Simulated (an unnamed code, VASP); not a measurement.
ZnH4O3: VASP beside the unnamed code

File INCAR:

```
ALGO = Normal ; EDIFF = 1E-6
EDIFFG = -0.04 ; ENCUT = 600
GGA = PE ; IBRION = 2
ISIF = 3 ; ISMEAR = 0
ISPIN = 2 ; LASPH = T
LCHARG = F ; LORBIT = 11
LREAL = F ; LWAVE = F
MAGMOM = 0 0 0 0 0 1 1 1 ; NELM = 150
NSW = 90 ; PREC = Accurate
SIGMA = 0.1
```

File KPOINTS:

```
k-points
0
Gamma
  6 6 2
```

The input POSCAR:

```
ZnH4O3
1.0
    3.0360884700      0.0000000000      0.0000000000
   -1.5180442400      2.6293297400      0.0000000000
    0.0000000000      0.0000000000      8.7457208500
Zn H O
1 4 3
Direct
    0.6666666700      0.3333333300      0.0000000000
    0.0000000000      0.0000000000      0.1150030000
    0.0000000000      0.0000000000      0.6256560100
    0.0000000000      0.0000000000      0.3743439900
    0.0000000000      0.0000000000      0.8849970000
    0.6666666700      0.3333333300      0.5000000000
    0.3333333300      0.6666666700      0.2478890000
    0.3333333300      0.6666666700      0.7521110000
```

Input for the unnamed code:

```yaml
crystal:
  lattice:
    - [3.03608847, 0.0, 0.0]
    - [-1.51804424, 2.62932974, 0.0]
    - [0.0, 0.0, 8.74572085]
  atoms:
    - { symbol: Zn, position: [0.66666667, 0.33333333, 0.0] }
    - { symbol: H, position: [0.0, 0.0, 0.115003] }
    - { symbol: H, position: [0.0, 0.0, 0.62565601] }
    - { symbol: H, position: [0.0, 0.0, 0.37434399] }
    - { symbol: H, position: [0.0, 0.0, 0.884997] }
    - { symbol: O, position: [0.66666667, 0.33333333, 0.5], spin: 1.0 }
    - { symbol: O, position: [0.33333333, 0.66666667, 0.247889], spin: 1.0 }
    - { symbol: O, position: [0.33333333, 0.66666667, 0.752111], spin: 1.0 }
basis:
  ecutwfc: 420
kpoints:
  mp_grid: { grid: [6, 6, 2] }
hamiltonian:
  xc: pbe
scf:
  occupations: { method: gaussian, width: 0.1 }
  lower_state_search: "off"
output:
  forces: true
  stress: true
  eigenvalues: true
  populations: true
magnetization:
  spin_polarized: true
relax:
  adjacent_minimum: "off"
  f_tol: 0.04
  max_steps: 70
  cell: { stress_tol: 0.4 }
```

Change from the starting cell: species swapped into the Mn4Te3Se type (P-6m2, No. 187).

Alike in both runs: task relaxation of cell and atoms; functional PBE; k mesh 6 × 6 × 2; occupations gaussian, width 0.1 eV; collinear spin.

|  | VASP | unnamed code |
| --- | --- | --- |
| version | VASP 6.6.1 | unnamed code |
| potentials or method | VASP PAW PBE potentials, release 64 (Zn, H, O), cutoff 600 eV | scalar-relativistic, plane waves, PAW |
| valence electrons in the cell | 34 | 34 |

|  | VASP | unnamed code | unnamed code less VASP |
| --- | --- | --- | --- |
| gap on the k mesh at the Fermi level, each at its own relaxed structure (eV) | 0.31 | 0.39 | +0.087 |
| net moment per atom (μB) | 0.00 | 0.00 | 0.000 |
| relaxed volume (Å³/atom) | 7.33 | 7.70 | +0.362 |
| relaxed length of the cell vector where the two differ most in proportion (Å) | 10.147 | 10.657 | +0.5101 |

One of these differences is far larger than is usual between the two programs; its cause wasn't traced. The unnamed code's warnings: seeded moment not kept.

Noted on VASP's run: the volume moved by over 15 %.

How long it took:

- unnamed code: 5.6 min of wall time on 1 thread of an Arm Neoverse N1, started by `dft run input.yaml --threads 1 --pin off --max-ram 2560MiB --backend cpu --events-out ev --progress --plain --runs-dir out`.

Each time is that of a single run on a host shared with other jobs, which can slow it. The unnamed code's time covers its whole relaxation, of 21 steps. The unnamed code was a development build. These times show the scale of the cost.
